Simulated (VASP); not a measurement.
Wanted: the native input for a VASP 6.6.1 run.

- Task: relaxation of cell and atoms
- Functional: PBE
- Potentials or basis: VASP PAW PBE potentials, release 64 (Si, B)
- Cutoff: 600 eV
- k mesh: 5 × 4 × 4
- Occupations: gaussian, width 0.2 eV
- Spin: no spin polarisation
- Dipole correction: no
- Further INCAR settings: ALGO = Normal; EDIFF = 1e-06; IBRION = 2; EDIFFG = -0.08; NSW = 36; ISIF = 3

The structure of SiB2 lies in POSCAR:

```
SiB2
1.0
    2.9300000000      0.0000000000      0.0000000000
    0.0000000000      4.7800000000      0.0000000000
    0.0000000000      0.0000000000      4.1600000000
Si B
2 4
Direct
    0.5000000000      0.5000000000      0.1535000000
    0.0000000000      0.0000000000      0.8465000000
    0.5000000000      0.6920000000      0.6320000000
    0.5000000000      0.3080000000      0.6320000000
    0.0000000000      0.1920000000      0.3680000000
    0.0000000000      0.8080000000      0.3680000000
```

The input as run:

INCAR

```
SYSTEM = SiB2
PREC = Accurate ; ENCUT = 600
EDIFF = 1E-6 ; ISMEAR = 0
SIGMA = 0.2 ; LREAL = .False.
LASPH = .True. ; NELM = 80
ALGO = Normal ; ISIF = 3
LWAVE = .False. ; LCHARG = .False.
GGA = PE ; IBRION = 2
NSW = 36 ; EDIFFG = -0.08
```

KPOINTS

```
regular mesh
0
Gamma
  5 4 4
  0 0 0
```

Potentials or basis: VASP PAW PBE potentials, release 64 (Si, B).

The run is started by

```bash
$ cat potpaw_PBE.64/Si/POTCAR potpaw_PBE.64/B/POTCAR > POTCAR
$ mpirun -np 1 vasp_std > vasp.out
```

Results of the run:

The relaxed volume is 8.79 Å³/atom and the relaxed cell is a = 2.955 Å, b = 4.772 Å, c = 3.740 Å, α = 90.00°, β = 90.00°, γ = 90.00°. The space group after relaxing (to 0.1 Å) is Pmmn (No. 59), the energy gained by relaxing is 91.7 meV/atom and the ionic steps are 12. The pressure after relaxing is 0.0 GPa, the largest force after relaxing is 0.065 eV/Å and the band gap on the k mesh is zero (bands 10 and 11 overlap by 3.40 eV).

Caveat: the k points lie up to 0.43 Å⁻¹ apart in the final cell, too coarse for converged energies and pressures of a metal; the relaxation stopped at a loose force limit of 0.08 eV/Å, so its end isn't a converged minimum.

Wall time 120 s on 1 thread of Intel Xeon 8481C, with other jobs on the host, peak memory 0.19 GiB.
